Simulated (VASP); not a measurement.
Input of a VASP 6.6.1 run:

INCAR

```
SYSTEM = Ca26SbO27
PREC = Accurate ; ENCUT = 520
EDIFF = 1E-8 ; ISMEAR = 1
SIGMA = 0.005 ; LREAL = Auto
LASPH = .True. ; NELM = 80
ALGO = Normal ; ISIF = 2
LWAVE = .False. ; LCHARG = .False.
GGA = PE ; LEFG = .True.
NELECT = 426.0 ; NBANDS = 246
LUSENCCL = .False.
```

Contents of KPOINTS:

```
regular mesh
0
Gamma
  2 2 2
  0 0 0
```

The input POSCAR:

```
Ca26SbO27
1.0
    0.0000000000      7.2195000000      7.2195000000
    7.2195000000      0.0000000000      7.2195000000
    7.2195000000      7.2195000000      0.0000000000
Sb Ca O
1 26 27
Direct
    0.0000000000      0.0000000000      0.0000000000
    0.0000000000      0.0000000000      0.3333333333
    0.0000000000      0.0000000000      0.6666666667
    0.0000000000      0.3333333333      0.0000000000
    0.0000000000      0.3333333333      0.3333333333
    0.0000000000      0.3333333333      0.6666666667
    0.0000000000      0.6666666667      0.0000000000
    0.0000000000      0.6666666667      0.3333333333
    0.0000000000      0.6666666667      0.6666666667
    0.3333333333      0.0000000000      0.0000000000
    0.3333333333      0.0000000000      0.3333333333
    0.3333333333      0.0000000000      0.6666666667
    0.3333333333      0.3333333333      0.0000000000
    0.3333333333      0.3333333333      0.3333333333
    0.3333333333      0.3333333333      0.6666666667
    0.3333333333      0.6666666667      0.0000000000
    0.3333333333      0.6666666667      0.3333333333
    0.3333333333      0.6666666667      0.6666666667
    0.6666666667      0.0000000000      0.0000000000
    0.6666666667      0.0000000000      0.3333333333
    0.6666666667      0.0000000000      0.6666666667
    0.6666666667      0.3333333333      0.0000000000
    0.6666666667      0.3333333333      0.3333333333
    0.6666666667      0.3333333333      0.6666666667
    0.6666666667      0.6666666667      0.0000000000
    0.6666666667      0.6666666667      0.3333333333
    0.6666666667      0.6666666667      0.6666666667
    0.1666666667      0.1666666667      0.1666666667
    0.1666666667      0.1666666667      0.5000000000
    0.1666666667      0.1666666667      0.8333333333
    0.1666666667      0.5000000000      0.1666666667
    0.1666666667      0.5000000000      0.5000000000
    0.1666666667      0.5000000000      0.8333333333
    0.1666666667      0.8333333333      0.1666666667
    0.1666666667      0.8333333333      0.5000000000
    0.1666666667      0.8333333333      0.8333333333
    0.5000000000      0.1666666667      0.1666666667
    0.5000000000      0.1666666667      0.5000000000
    0.5000000000      0.1666666667      0.8333333333
    0.5000000000      0.5000000000      0.1666666667
    0.5000000000      0.5000000000      0.5000000000
    0.5000000000      0.5000000000      0.8333333333
    0.5000000000      0.8333333333      0.1666666667
    0.5000000000      0.8333333333      0.5000000000
    0.5000000000      0.8333333333      0.8333333333
    0.8333333333      0.1666666667      0.1666666667
    0.8333333333      0.1666666667      0.5000000000
    0.8333333333      0.1666666667      0.8333333333
    0.8333333333      0.5000000000      0.1666666667
    0.8333333333      0.5000000000      0.5000000000
    0.8333333333      0.5000000000      0.8333333333
    0.8333333333      0.8333333333      0.1666666667
    0.8333333333      0.8333333333      0.5000000000
    0.8333333333      0.8333333333      0.8333333333
```

Potentials or basis: VASP PAW PBE potentials, release 64 (Sb, Ca_sv, O).

Run with:

```bash
$ cat potpaw_PBE.64/Sb/POTCAR potpaw_PBE.64/Ca_sv/POTCAR potpaw_PBE.64/O/POTCAR > POTCAR
$ mpirun -np 1 vasp_std > vasp.out
```

Problem. What does it give for the largest force?

Solution. 0.477 eV/Å.

Electric field gradients, principal values (V/Å²):
| atom | least | middle | greatest (by size) |
| --- | --- | --- | --- |
| 1 Sb | 0.000 | 0.000 | 0.000 |
| 2 Ca | 1.293 | 3.600 | -4.893 |
| 3 Ca | 1.293 | 3.600 | -4.893 |
| 4 Ca | 1.293 | 3.600 | -4.893 |
| 5 Ca | -0.076 | -0.076 | 0.152 |
| 6 Ca | 1.294 | 3.598 | -4.892 |
| 7 Ca | 1.293 | 3.600 | -4.893 |
| 8 Ca | 1.294 | 3.598 | -4.892 |
| 9 Ca | -0.076 | -0.076 | 0.152 |
| 10 Ca | 1.293 | 3.600 | -4.893 |
| 11 Ca | -0.076 | -0.076 | 0.152 |
| 12 Ca | 1.294 | 3.598 | -4.892 |
| 13 Ca | -0.076 | -0.076 | 0.152 |
| 14 Ca | -0.075 | -0.075 | 0.151 |
| 15 Ca | -4.258 | -4.259 | 8.517 |
| 16 Ca | 1.294 | 3.598 | -4.892 |
| 17 Ca | -4.258 | -4.259 | 8.517 |
| 18 Ca | -4.258 | -4.259 | 8.517 |
| 19 Ca | 1.293 | 3.600 | -4.893 |
| 20 Ca | 1.294 | 3.598 | -4.892 |
| 21 Ca | -0.076 | -0.076 | 0.152 |
| 22 Ca | 1.294 | 3.598 | -4.892 |
| 23 Ca | -4.258 | -4.259 | 8.517 |
| 24 Ca | -4.258 | -4.259 | 8.517 |
| 25 Ca | -0.076 | -0.076 | 0.152 |
| 26 Ca | -4.258 | -4.259 | 8.517 |
| 27 Ca | -0.075 | -0.075 | 0.151 |
| 28 O | -0.878 | -0.878 | 1.757 |
| 29 O | -0.879 | -0.880 | 1.759 |
| 30 O | -22.106 | -22.107 | 44.214 |
| 31 O | -0.879 | -0.880 | 1.759 |
| 32 O | -0.768 | -1.963 | 2.731 |
| 33 O | -0.767 | -1.961 | 2.729 |
| 34 O | -22.106 | -22.107 | 44.214 |
| 35 O | -0.767 | -1.961 | 2.729 |
| 36 O | -22.106 | -22.107 | 44.214 |
| 37 O | -0.879 | -0.880 | 1.759 |
| 38 O | -0.768 | -1.963 | 2.731 |
| 39 O | -0.767 | -1.961 | 2.729 |
| 40 O | -0.768 | -1.963 | 2.731 |
| 41 O | 0.002 | 0.002 | -0.003 |
| 42 O | -0.768 | -1.963 | 2.731 |
| 43 O | -0.767 | -1.961 | 2.729 |
| 44 O | -0.768 | -1.963 | 2.731 |
| 45 O | -0.879 | -0.880 | 1.759 |
| 46 O | -22.106 | -22.107 | 44.214 |
| 47 O | -0.767 | -1.961 | 2.729 |
| 48 O | -22.106 | -22.107 | 44.214 |
| 49 O | -0.767 | -1.961 | 2.729 |
| 50 O | -0.768 | -1.963 | 2.731 |
| 51 O | -0.879 | -0.880 | 1.759 |
| 52 O | -22.106 | -22.107 | 44.214 |
| 53 O | -0.879 | -0.880 | 1.759 |
| 54 O | -0.878 | -0.878 | 1.757 |

Caveat: the cell carries a net charge on a neutralising background, which shifts energy and pressure; without QUAD_EFG the Cq values of the log hold for a quadrupole moment of 1 mb, not for the nuclei.

Time and hardware: the VASP run behind this (54 atoms in its input) took 4.2 min of wall time on one NVIDIA H100 GPU, with one MPI rank of AMD EPYC 7R13 (Zen 3). The host and GPU were shared with other jobs.
